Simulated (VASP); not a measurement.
# H14SO6 in VASP: a series of runs

The runs below take H14SO6 through single point, with PBEsol.

All numbers are computed with VASP 6.6.1; they aren't measurements. Logs are shortened: lines on timing, memory, paths and dates and some standing lists are left out, and cuts for length are marked.

## Step 1: The cell of the first run

The cell holds an amorphous packing of atoms, 21 atoms: a = 5.769 Å, b = 5.769 Å, c = 5.769 Å, α = 90.00°, β = 90.00°, γ = 90.00°.

## Step 2: Single point, PBEsol

File INCAR:

```
SYSTEM = H14SO6
PREC = Accurate ; ENCUT = 520
EDIFF = 1E-7 ; ISMEAR = -1
SIGMA = 0.02 ; LREAL = Auto
LASPH = .TRUE. ; NELM = 100
ALGO = Normal ; ISIF = 2
LWAVE = .FALSE. ; LCHARG = .FALSE.
GGA = PS ; NBANDS = 44
```

File KPOINTS:

```
regular mesh
0
G
  1 1 1
  0 0 0
```

File POSCAR:

```
H14SO6
1.0
    5.7689980000      0.0000000000      0.0000000000
    0.0000000000      5.7689980000      0.0000000000
    0.0000000000      0.0000000000      5.7689980000
O H S
6 14 1
Direct
    0.8549517339      0.9489329839      0.6912768925
    0.4785066117      0.6037992333      0.4502799948
    0.0182152295      0.5140734789      0.6202969275
    0.5242586421      0.2280025825      0.8253343583
    0.7814758557      0.9089060587      0.2404647961
    0.2675638106      0.1680350057      0.4365666299
    0.8571904874      0.9768706932      0.5219681290
    0.8350179764      0.7783951104      0.6943227064
    0.5898074114      0.6968975128      0.3587667187
    0.4386378802      0.4660315945      0.3588326532
    0.1640850011      0.5946359133      0.5846577864
    0.0506419410      0.3621465569      0.5498420693
    0.6580578620      0.1282502255      0.7729988595
    0.5584475076      0.3876223551      0.7767027979
    0.7303081113      1.0384004755      0.1445308967
    0.9294451011      0.8524495115      0.1687542021
    0.2543965530      0.0120011693      0.3722561158
    0.3542567007      0.1553655338      0.5862930442
    0.3733817828      0.9647155523      1.0500674464
    0.1311633631      0.8791098626      0.8368244501
    0.2535129373      0.7642654903      1.0060306253
```

Potentials or basis: VASP PAW PBE potentials, release 64 (O, H, S).

Launch:

```
$ cat potpaw_PBE.64/O/POTCAR potpaw_PBE.64/H/POTCAR potpaw_PBE.64/S/POTCAR > POTCAR
$ mpirun -np 1 vasp_gam > vasp.out
```

OUTCAR:

```text
SYSTEM = H14SO6
   PREC = Accurate
   ENCUT = 520
   EDIFF = 1E-7
   ISMEAR = -1
   LREAL = Auto
   LASPH = .TRUE.
   NELM = 100
   ISIF = 2
   GGA = PS

 ion  position               nearest neighbor table
   1  0.855  0.949  0.691-   7 0.99   8 0.99
   2  0.479  0.604  0.450-  10 0.98   9 0.99
   3  0.018  0.514  0.620-  11 0.98  12 0.98
   4  0.524  0.228  0.825-  14 0.98  13 1.01
   5  0.781  0.909  0.240-  15 0.98  16 1.00
   6  0.268  0.168  0.437-  17 0.98  18 1.00
   7  0.857  0.977  0.522-   1 0.99
   8  0.835  0.778  0.694-   1 0.99
   9  0.590  0.697  0.359-   2 0.99
  10  0.439  0.466  0.359-   2 0.98
  11  0.164  0.595  0.585-   3 0.98
  12  0.051  0.362  0.550-   3 0.98
  13  0.658  0.128  0.773-   4 1.01
  14  0.558  0.388  0.777-   4 0.98
  15  0.730  0.038  0.145-   5 0.98
  16  0.929  0.852  0.169-   5 1.00
  17  0.254  0.012  0.372-   6 0.98
  18  0.354  0.155  0.586-   6 1.00
  19  0.373  0.965  0.050-  21 1.37
  20  0.131  0.879  0.837-  21 1.37
  21  0.254  0.764  0.006-  19 1.37  20 1.37

  LATTYP: Found a simple cubic cell.
 ALAT       =     5.7689980000

  Lattice vectors:

 A1 = (   5.7689980000,   0.0000000000,   0.0000000000)
 A2 = (   0.0000000000,   5.7689980000,   0.0000000000)
 A3 = (   0.0000000000,   0.0000000000,   5.7689980000)

Analysis of symmetry for initial positions (statically):
=====================================================================
 Subroutine PRICEL returns:
 Original cell was already a primitive cell.

 Routine SETGRP: Setting up the symmetry group for a
 simple cubic supercell.

 Subroutine GETGRP returns: Found  1 space group operations
 (whereof  1 operations were pure point group operations)
 out of a pool of 48 trial point group operations.

The static configuration has the point symmetry C_1 .

Analysis of symmetry for dynamics (positions and initial velocities):
=====================================================================
 Subroutine PRICEL returns:
 Original cell was already a primitive cell.

 Routine SETGRP: Setting up the symmetry group for a
 simple cubic supercell.

 Subroutine GETGRP returns: Found  1 space group operations
 (whereof  1 operations were pure point group operations)
 out of a pool of 48 trial point group operations.

The dynamic configuration has the point symmetry C_1 .

 Subroutine INISYM returns: Found  1 space group operations
 (whereof  1 operations are pure point group operations),
 and found     1 'primitive' translations

----------------------------------------------------------------------------------------

                                     Primitive cell

  volume of cell :     192.0000

  direct lattice vectors                    reciprocal lattice vectors
     5.768998000  0.000000000  0.000000000     0.173340327  0.000000000  0.000000000
     0.000000000  5.768998000  0.000000000     0.000000000  0.173340327  0.000000000
     0.000000000  0.000000000  5.768998000     0.000000000  0.000000000  0.173340327

  length of vectors
     5.768998000  5.768998000  5.768998000     0.173340327  0.173340327  0.173340327

  position of ions in fractional coordinates (direct lattice)
     0.854951734  0.948932984  0.691276892
     0.478506612  0.603799233  0.450279995
     0.018215230  0.514073479  0.620296928
     0.524258642  0.228002582  0.825334358
     0.781475856  0.908906059  0.240464796
     0.267563811  0.168035006  0.436566630
[... 13 lines left out ...]
     0.131163363  0.879109863  0.836824450
     0.253512937  0.764265490  0.006030625

  ion indices of the primitive-cell ions
   primitive index   ion index
                 1           1
                 2           2
                 3           3
                 4           4
                 5           5
                 6           6
[... 13 lines left out ...]
                20          20
                21          21

----------------------------------------------------------------------------------------

 KPOINTS: regular mesh

Automatic generation of k-mesh.
 Grid dimensions read from file:
 generate k-points for:    1    1    1

 Generating k-lattice:

  Cartesian coordinates                     Fractional coordinates (reciprocal lattice)
     0.173340327  0.000000000  0.000000000     1.000000000  0.000000000  0.000000000
     0.000000000  0.173340327  0.000000000     0.000000000  1.000000000  0.000000000
     0.000000000  0.000000000  0.173340327     0.000000000  0.000000000  1.000000000

  Length of vectors
     0.173340327  0.173340327  0.173340327

  Shift w.r.t. Gamma in fractional coordinates (k-lattice)
     0.000000000  0.000000000  0.000000000

 Subroutine IBZKPT returns following result:
 ===========================================

 Found      1 irreducible k-points:

 Following reciprocal coordinates:
            Coordinates               Weight
  0.000000  0.000000  0.000000      1.000000
   k-points           NKPTS =      1   k-points in BZ     NKDIM =      1   number of bands    NBANDS=     44
   number of dos      NEDOS =    301   number of ions     NIONS =     21
   total plane-waves  NPLWV = 110592
   dimension x,y,z NGX =    48 NGY =   48 NGZ =   48
   dimension x,y,z NGXF=    96 NGYF=   96 NGZF=   96
   ions per type =               6  14   1
   NGX,Y,Z   is equivalent  to a cutoff of  13.83, 13.83, 13.83 a.u.
   NGXF,Y,Z  is equivalent  to a cutoff of  27.66, 27.66, 27.66 a.u.
 SYSTEM =  H14SO6
   PREC   = accura    normal or accurate (medium, high low for compatibility)
   ISTART =      0    job   : 0-new  1-cont  2-samecut
   ICHARG =      2    charge: 1-file 2-atom 10-const
   ISPIN  =      1    spin polarized calculation?
   LNONCOLLINEAR =      F non collinear calculations
   LSORBIT =      F    spin-orbit coupling
   LASPH  =      T    aspherical Exc in radial PAW
   ENCUT  =  520.0 eV  38.22 Ry    6.18 a.u.  10.73 10.73 10.73*2*pi/ulx,y,z
   NELM   =    100;   NELMIN=  2; NELMDL= -5     # of ELM steps
   EDIFF  = 0.1E-06   stopping-criterion for ELM
   LREAL  =      T    real-space projection
   EDIFFG = 0.1E-05   stopping-criterion for IOM
   NSW    =      0    number of steps for IOM
   IBRION =     -1    ionic relax: 0-MD 1-quasi-New 2-CG
   NFREE  =      0    steps in history (QN), initial steepest desc. (CG)
   ISIF   =      2    stress and relaxation
   ISYM   =      2    0-nonsym 1-usesym 2-fastsym
   POTIM  = 0.5000    time-step for ionic-motion
   TEBEG  =    0.0;   TEEND  =   0.0 temperature during run
   PSTRESS=    0.0 pullay stress
   NELECT =      56.0000    total number of electrons
   NUPDOWN=      -1.0000    fix difference up-down
   EMIN   =  10.00;   EMAX   =-10.00  energy-range for DOS
   EFERMI =   0.00;   METHOD = LEGACY
   ISMEAR =    -1;   SIGMA  =   0.02  broadening in eV -4-tet -1-fermi 0-gaus
   EFERMI_NEDOS =   21; number of points for ismear=-14 and -15
   IALGO  =     38    algorithm
   IMIX   =      4    mixing-type and parameters
     AMIX     =   0.40;   BMIX     =  1.00
     AMIX_MAG =   1.60;   BMIX_MAG =  1.00
  volume/ion in A,a.u.               =       9.14        61.70
  Fermi-wavevector in a.u.,A,eV,Ry     =   1.085685  2.051647 16.037345  1.178712
  Thomas-Fermi vector in A             =   2.221804
   LORBIT       =      0    0 simple, 1 ext, 2 COOP (PROOUT), +10 PAW based schemes
   GGA     = PS    functional components
   LHFCALC =     F    Hartree Fock is set to
   AEXX    =    0.0000 exact exchange contribution
   IVDW    =     0    specifies the selected vdW correction
   LEPSILON=     F    determine dielectric tensor
   LRPA    =     F    only Hartree local field effects (RPA)
 non-spin polarized calculation
  energy-cutoff  :      520.00
  volume of cell :      192.00
 maximum number of plane-waves:      2593
 NGX is ok and might be reduce to    42
   NGX = 21   NGY = 21   NGZ = 21

 number of electron      56.0000002 magnetization

 Free energy of the ion-electron system (eV)
  ---------------------------------------------------
  ext. energy  EPLUGINS =         0.00000000
  ---------------------------------------------------
  free energy    TOTEN  =       -99.53819521 eV

  energy without entropy =      -99.53819521  energy(sigma->0) =      -99.53819521

 E-fermi :  -1.6101     XC(G=0):  -7.6590

 val. band max:       -2.1539848427   @ k =   0.0000   0.0000   0.0000
 cond. band min:       2.1753754010   @ k =   0.0000   0.0000   0.0000
 fundamental gap:      4.3293602438
 Fermi energy:        -1.6101277200

 k-point     1 :       0.0000    0.0000    0.0000
  band No.  band energies     occupation
      1     -21.8757      2.00000
      2     -21.3365      2.00000
      3     -21.0961      2.00000
      4     -20.7149      2.00000
      5     -20.6246      2.00000
      6     -20.3509      2.00000
[... 32 lines left out ...]
     39       7.7791      0.00000
     40       8.6691      0.00000
 [bands above 40 left out]

------------------------ aborting loop because EDIFF is reached ----------------------------------------

  FORCE on cell =-STRESS in cart. coord.  units (eV):
  Direction    XX          YY          ZZ          XY          YZ          ZX
  --------------------------------------------------------------------------------------
  -------------------------------------------------------------------------------------
  Total        1.0879373      0.0689535      2.8295351      0.2028292      0.5697307      0.6321589
  in kB        9.0784833      0.5753949     23.6115505      1.6925441      4.7542172      5.2751606
  external PRESSURE =      11.0884762 kB  Pullay stress =       0.0000000 kB

 VOLUME and BASIS-vectors are now :
 -----------------------------------------------------------------------------
  energy-cutoff  :      520.00
  volume of cell :      192.00
      direct lattice vectors                 reciprocal lattice vectors
     5.768998000  0.000000000  0.000000000     0.173340327  0.000000000  0.000000000
     0.000000000  5.768998000  0.000000000     0.000000000  0.173340327  0.000000000
     0.000000000  0.000000000  5.768998000     0.000000000  0.000000000  0.173340327

 POSITION                                       TOTAL-FORCE (eV/Angst)
 -----------------------------------------------------------------------------------
      4.93221      5.47439      3.98798         0.017442     -0.023247     -0.036057
      2.76050      3.48332      2.59766        -0.012112     -0.013043     -0.000564
      0.10508      2.96569      3.57849        -0.109650      0.129588      0.031104
      3.02445      1.31535      4.76135        -0.024960     -0.074047      0.037871
      4.50833      5.24348      1.38724         0.014697      0.050564      0.084593
      1.54358      0.96939      2.51855        -0.056885      0.015292     -0.037555
[... 13 lines left out ...]
      0.75668      5.07158      4.82764         0.023642     -0.055896      0.025700
      1.46252      4.40905      0.03479         0.134148      0.281396      0.021010
 -----------------------------------------------------------------------------------
    total drift:                               -0.008988      0.000120     -0.012553

  FREE ENERGIE OF THE ION-ELECTRON SYSTEM (eV)
  ---------------------------------------------------
  free  energy   TOTEN  =       -99.5381952131 eV

  energy  without entropy=      -99.5381952131  energy(sigma->0) =      -99.53819521
```

It took 19 s on 1 thread of Intel Xeon Platinum 8488C (Sapphire Rapids), shared host; peak memory 0.31 GiB.

What came out:

| Property | Result |
| --- | --- |
| Free energy | -99.5382 eV |
| Pressure | 1.1 GPa |
| Largest force | 0.312 eV/Å |
| Band gap on the k mesh | 4.33 eV |

Forces on the atoms (eV/Å):
```
O    0.017 -0.023 -0.036
O   -0.012 -0.013 -0.001
O   -0.110  0.130  0.031
O   -0.025 -0.074  0.038
O    0.015  0.051  0.085
O   -0.057  0.015 -0.038
H   -0.065  0.014 -0.103
H    0.023 -0.084  0.015
H    0.022  0.023 -0.008
H    0.021 -0.025  0.022
H    0.130  0.102  0.027
H    0.007 -0.158 -0.034
H    0.048 -0.035  0.008
H   -0.020  0.009 -0.017
H   -0.099  0.109 -0.071
H    0.045 -0.044 -0.013
H   -0.010 -0.107 -0.054
H    0.085  0.114  0.193
H   -0.173 -0.229 -0.092
H    0.024 -0.056  0.026
S    0.134  0.281  0.021
```

Levels at points of the mesh, in eV from the valence-band top:
```csv
k point,band 24,band 25,band 26,band 27,band 28,band 29,band 30,band 31,band 32,band 33
"(0.00, 0.00, 0.00)",-1.13,-1.09,-0.67,-0.56,0.00,4.33,6.22,7.46,7.82,8.44
```

Caveat: the k points lie up to 1.09 Å⁻¹ apart; the PAW data sets were made with another functional, which shifts forces and pressure a little.

(Continued in part 2 of 2.)
